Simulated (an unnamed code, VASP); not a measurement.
**CdS in VASP and in the unnamed code**

Contents of POSCAR:

```
CdS
1.0
    0.0000000000      2.9392087863      2.9392087863
    2.9392087863      0.0000000000      2.9392087863
    2.9392087863      2.9392087863      0.0000000000
Cd S
1 1
Direct
    0.0000000000      0.0000000000      0.0000000000
    0.2500000000      0.2500000000      0.2500000000
```

INCAR.step1

```
ALGO = Normal
EDIFF = 1E-5
ENCUT = 520
GGA = PE
ISIF = 2
ISMEAR = 0
LASPH = T
LCHARG = F
LREAL = F
LWAVE = T
NBANDS = 16
NELM = 80
PREC = Accurate
SIGMA = 0.01
```

Contents of INCAR.step2:

```
AEXX = 1.0
AGGAC = 0.0
ALDAC = 0.0
ALGO = Normal
EDIFF = 1E-7
ENCUT = 520
GGA = PE
ISIF = 2
ISMEAR = 0
ISTART = 1
LASPH = T
LCHARG = F
LHFCALC = T
LREAL = F
LWAVE = F
NBANDS = 16
NELM = 80
PREC = Accurate
PRECFOCK = Normal
SIGMA = 0.01
```

File KPOINTS:

```
k-points
0
Gamma
  6 6 6
```

Input for the unnamed code:

```yaml
crystal:
  lattice:
    - [0.0, 2.9392087863, 2.9392087863]
    - [2.9392087863, 0.0, 2.9392087863]
    - [2.9392087863, 2.9392087863, 0.0]
  atoms:
    - { symbol: Cd, position: [0.0, 0.0, 0.0] }
    - { symbol: S, position: [0.25, 0.25, 0.25] }
kpoints:
  mp_grid: { grid: [6, 6, 6] }
  band_path:
    path:
      - [0.0, 0.0, 0.0]
      - [-0.5, -0.5, 0.0]
      - [-0.375, -0.375, 0.25]
      - [-0.375, 0.0, 0.375]
      - [0.0, 0.0, 0.5]
      - [-0.5, -0.25, 0.25]
    npoints: 1
hamiltonian:
  xc: hf
scf:
  occupations: { method: fixed }
  n_extra_bands: 4
output:
  forces: true
  stress: true
  eigenvalues: true
```

Alike in both runs: task single point; functional HF; k mesh 6 × 6 × 6; no spin polarisation.

|  | VASP | unnamed code |
| --- | --- | --- |
| version | VASP 6.6.1 | unnamed code |
| potentials or method | VASP PAW PBE potentials, release 64 (Cd, S) | plane waves, PAW |
| plane-wave cutoff (eV) | 520 | 420 |
| occupations | gaussian, width 0.01 eV | fixed |
| valence electrons in the cell | 18 | 26 |

The unnamed code gave:

| Item | Value |
| --- | --- |
| gap on the k mesh at the Fermi level (eV) | 8.41 |
| pressure (GPa) | 5.3 |

Which values does VASP return?

gap on the k mesh at the Fermi level (eV): 8.42; pressure (GPa): 5.2.

VASP's potentials were made for PBE, not for HF. VASP's potentials hold 18 valence electrons a cell and the unnamed code's 26, so a difference there can come from the potentials and not from the codes. The unnamed code's warnings: stress exchange threshold loose, stress scf threshold loose.

Time and hardware:

- unnamed code: 73 s of wall time on 1 NVIDIA H100 GPU, with 2 threads of an AMD EPYC 7R13 (Zen 3).

Each run was timed once on a shared host, so it is rough. A time includes anything else that the run computed. The unnamed code was a development build.
